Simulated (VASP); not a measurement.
Wanted: the native input for a VASP 6.6.1 run.

- Task: single point
- Functional: PBE
- Potentials or basis: VASP PAW PBE potentials, release 64 (Sb, Bi_d, S)
- Cutoff: 500 eV
- k mesh: 3 × 3 × 2
- Occupations: gaussian, width 0.15 eV
- Spin: no spin polarisation
- Dipole correction: no
- Further INCAR settings: ALGO = Normal; EDIFF = 1e-06; NBANDS = 31

The structure of BiSbS4 lies in POSCAR:

```
BiSbS4
1.0
    2.9010537744     -2.2507368433      0.0000000000
    2.9010537744      2.2507368433      0.0000000000
    0.0000000000      0.0000000000     10.8095279863
Sb Bi S
1 1 4
Direct
    0.5000000000      0.5000000000      0.0000000000
    0.0000000000      0.0000000000      0.5000000000
    0.7281802661      0.2718197339      0.2461146671
    0.2718197339      0.7281802661      0.2461146671
    0.2718197339      0.7281802661      0.7538853329
    0.7281802661      0.2718197339      0.7538853329
```

The cell was generated, and may not be a known phase.

One way to write it, as run:

INCAR

```
SYSTEM = BiSbS4
ALGO     = Normal         ! electronic algorithm
EDIFF    = 1E-6           ! SCF threshold, eV
ENCUT    = 500            ! plane-wave cutoff, eV
GGA      = PE             ! functional
GGA_COMPAT= .False.      
ISIF     = 2              ! what is computed and relaxed
ISMEAR   = 0              ! smearing method
LASPH    = .True.         ! aspherical terms in the spheres
LCHARG   = .False.        ! write CHGCAR
LREAL    = .False.        ! projectors in reciprocal space
LWAVE    = .False.        ! write WAVECAR
NBANDS   = 31             ! bands
NELM     = 120            ! most SCF steps
PREC     = Accurate       ! precision mode
SIGMA    = 0.15           ! smearing width, eV
```

KPOINTS

```
k-points
0
Gamma
  3 3 2
  0 0 0
```

Potentials or basis: VASP PAW PBE potentials, release 64 (Sb, Bi_d, S).

Command:

```bash
$ cat potpaw_PBE.64/Sb/POTCAR potpaw_PBE.64/Bi_d/POTCAR potpaw_PBE.64/S/POTCAR > POTCAR
$ mpirun -np 1 vasp_std > vasp.out
```

Results of the run:

```
Pressure               : -0.3 GPa
Largest force          : 0.139 eV/Å
Band gap on the k mesh : zero (bands 22 and 23 overlap by 1.93 eV)
```

Caveat: the k points lie up to 0.59 Å⁻¹ apart, too coarse for converged energies and pressures of a metal; spin-orbit coupling is left out, which moves the levels of the heavy elements.

Run time: 29 s on 1 thread of Intel Xeon 8481C, on a shared host, peak memory 0.25 GiB.
